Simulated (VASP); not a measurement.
A run of VASP 6.6.1 is set up as follows.

The input POSCAR:

```
InSb
1.0
    0.0000000000      3.3310299814      3.3310299814
    3.3310299814      0.0000000000      3.3310299814
    3.3310299814      3.3310299814      0.0000000000
In Sb
1 1
Direct
    0.0000000000      0.0000000000      0.0000000000
    0.2500000000      0.2500000000      0.2500000000
```

The input INCAR.step1:

```
SYSTEM = InSb
PREC = Accurate ; ENCUT = 520
EDIFF = 1E-5 ; ISMEAR = -1
SIGMA = 0.05 ; LREAL = .FALSE.
LASPH = .TRUE. ; NELM = 60
ALGO = Normal ; ISIF = 2
LWAVE = .TRUE. ; GGA = PE
NBANDS = 16
```

The input INCAR.step2:

```
SYSTEM = InSb
PREC = Accurate ; ENCUT = 520
EDIFF = 1E-7 ; ISMEAR = -1
SIGMA = 0.05 ; LREAL = .FALSE.
LASPH = .TRUE. ; NELM = 60
ALGO = Normal ; ISIF = 2
LWAVE = .FALSE. ; LCHARG = .TRUE.
GGA = PE ; LHFCALC = .TRUE.
HFSCREEN = 0.2079 ; PRECFOCK = Normal
LELF = .TRUE. ; LVHAR = .TRUE.
ISTART = 1 ; NBANDS = 16
```

Contents of KPOINTS:

```
Automatic mesh
0
G
  4 4 4
  0 0 0
```

Potentials or basis: VASP PAW PBE potentials, release 64 (In_d, Sb).

Command:

```sh
$ cat potpaw_PBE.64/In_d/POTCAR potpaw_PBE.64/Sb/POTCAR > POTCAR
$ cp INCAR.step1 INCAR
$ mpirun -np 1 vasp_std > vasp.out
$ cp INCAR.step2 INCAR
$ mpirun -np 1 vasp_std > vasp.out
```

Predict the pressure.

-2.0 GPa.

What does it give for the band gap on the k mesh?

Zero (filled and empty bands touch).

Caveat: the k points lie up to 0.41 Å⁻¹ apart; the PAW data sets were made with another functional, which shifts forces and pressure a little; spin-orbit coupling is left out, which moves the levels of the heavy elements.

Run time: the HSE06 single point behind this (2 atoms in its input) took 33 min (wall time) on one MPI rank of Intel Xeon Platinum 8259CL (Skylake/Cascade Lake). The host was shared with other jobs.
